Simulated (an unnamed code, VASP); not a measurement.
This is a calculation of MoSe for VASP 6.6.1.

POSCAR

```
MoSe
1.0
    0.0000000000      2.8928795100      2.8928795100
    2.8928795100      0.0000000000      2.8928795100
    2.8928795100      2.8928795100      0.0000000000
Mo Se
1 1
Direct
    0.0000000000      0.0000000000      0.0000000000
    0.5000000000      0.5000000000      0.5000000000
```

The input INCAR.step1:

```
SYSTEM = MoSe
  ALGO = Normal
  EDIFF = 1E-5
  ENCUT = 520
  GGA = PE
  ISIF = 2
  ISMEAR = -1
  LASPH = .TRUE.
  LREAL = .FALSE.
  LWAVE = .TRUE.
  NBANDS = 17
  NELM = 80
  PREC = Accurate
  SIGMA = 0.05
```

The input INCAR.step2:

```
SYSTEM = MoSe
  AEXX = 0.3
  ALGO = Normal
  EDIFF = 1E-7
  ENCUT = 520
  GGA = PE
  HFSCREEN = 0.2
  ISIF = 2
  ISMEAR = -1
  ISTART = 1
  LASPH = .TRUE.
  LCHARG = .TRUE.
  LELF = .TRUE.
  LHFCALC = .TRUE.
  LREAL = .FALSE.
  LVHAR = .TRUE.
  LWAVE = .FALSE.
  NBANDS = 17
  NELM = 80
  PREC = Accurate
  PRECFOCK = Normal
  SIGMA = 0.05
```

File KPOINTS:

```
k-points
0
G
  4 4 4
  0 0 0
```

Potentials or basis: VASP PAW PBE potentials, release 64 (Mo_sv, Se).

Run with:

```console
$ cat potpaw_PBE.64/Mo_sv/POTCAR potpaw_PBE.64/Se/POTCAR > POTCAR
$ cp INCAR.step1 INCAR
$ mpirun -np 1 vasp_std > vasp.out
$ cp INCAR.step2 INCAR
$ mpirun -np 1 vasp_std > vasp.out
```

Question: Set up the same calculation for the unnamed code. Potentials there: unnamed-code PAW.

Answer: As run (the cutoff follows the program's own potentials):

File input:

```
crystal:
  lattice:
    - [0.0, 2.89287951, 2.89287951]
    - [2.89287951, 0.0, 2.89287951]
    - [2.89287951, 2.89287951, 0.0]
  atoms:
    - { symbol: Mo, position: [0.0, 0.0, 0.0] }
    - { symbol: Se, position: [0.5, 0.5, 0.5] }
hamiltonian:
  xc: { exchange: pbe, correlation: pbe, exx: { coeff: 0.3, omega: 0.2 } }
  pseudopotentials: { kind: paw }
kpoints:
  mp_grid: { grid: [4, 4, 4] }
scf:
  occupations: { method: fermi_dirac, width: 0.05 }
output:
  forces: true
  stress: true
  eigenvalues: true
```

Both were run:

|  | VASP | unnamed code | unnamed code less VASP |
| --- | --- | --- | --- |
| gap on the k mesh at the Fermi level (eV) | none | none | - |
| pressure (GPa) | -18.5 | -24.0 | -5.48 |

VASP's potentials were made for PBE, not for PBE-based screened hybrid. A gap of «none» marks a metal or a gap that the smearing closes. The functional is the same, so the differences come from potentials, cutoffs and numerics. VASP's potentials hold 20 valence electrons a cell and the unnamed code's 30, so a difference there can come from the potentials and not from the codes.

The k mesh is coarse, so the values compare programs but aren't converged.

Time and hardware:

|  | VASP | unnamed code |
| --- | --- | --- |
| wall time | not given | 13 s |
| run on | 1 core | 2 threads |
| processor | Intel Xeon 6975P-C (Granite Rapids) | AMD EPYC 7R13 (Zen 3) |
| GPUs | none | 1 NVIDIA H100 GPU |
| launch command | `mpirun -np 1 vasp_std > vasp.out` | not recorded |

Each time is that of a single run on a host shared with other jobs, which can slow it. A run may also have computed things that aren't shown. The unnamed code was a development build.
